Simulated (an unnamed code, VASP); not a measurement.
Two plane-wave programs on Sn4CO5

```
O Sn C
1.0
     3.83637    0.00000    0.00000
     0.00000    6.11394    0.00000
     0.00000    0.00000   23.57166
O Sn C
5 4 1
Cartesian
  0.0000 2.4072 4.0000
  1.9182 3.6109 5.4936
  0.0000 4.8248 6.9798
  1.9182 6.0618 8.4217
  2.8773 6.0618 12.4217
  1.9182 1.5056 4.7266
  0.0000 4.5125 4.7670
  1.9182 3.9648 7.7753
  0.0000 0.7274 7.6984
  2.8773 6.0618 13.5717
```

Alike in both runs: task single point; functional PBE; dispersion D3(BJ); k mesh 7 × 5 × 1; occupations gaussian, width 0.1 eV; no spin polarisation.

|  | VASP | unnamed code |
| --- | --- | --- |
| version | VASP 6.6.1 | unnamed code |
| potentials or method | VASP PAW PBE potentials, release 64 (O, Sn_d, C) | scalar-relativistic, plane waves, PAW |
| plane-wave cutoff (eV) | 520 | 420 |
| valence electrons in the cell | 90 | 90 |

|  | VASP | unnamed code | unnamed code less VASP |
| --- | --- | --- | --- |
| gap on the k mesh at the Fermi level (eV) | 0.90 | 0.91 | +0.013 |
| least direct gap on the mesh (eV) | 0.95 | 0.96 | +0.015 |
| rms of the force components (eV/Å) | 0.363 | 0.512 | +0.1489 |

Noted on VASP's run: the standard files for N, O and F lose accuracy on very short bonds.

Cost of the runs:

|  | VASP | unnamed code |
| --- | --- | --- |
| wall time | not given | 31 s |
| run on | 1 core | 2 threads |
| processor | Intel Xeon 8259CL | Intel Xeon Platinum 8488C (Sapphire Rapids) |
| launch command | `mpirun -np 1 vasp_std > vasp.out` | `dft run input.yaml --threads 2 --pin off --max-ram 6144MiB --backend cpu --events-out ev --progress --plain --runs-dir out` |

Each run was timed once on a host shared with other jobs, which can slow it. A run may also have computed things that aren't shown. The unnamed code was a development build.
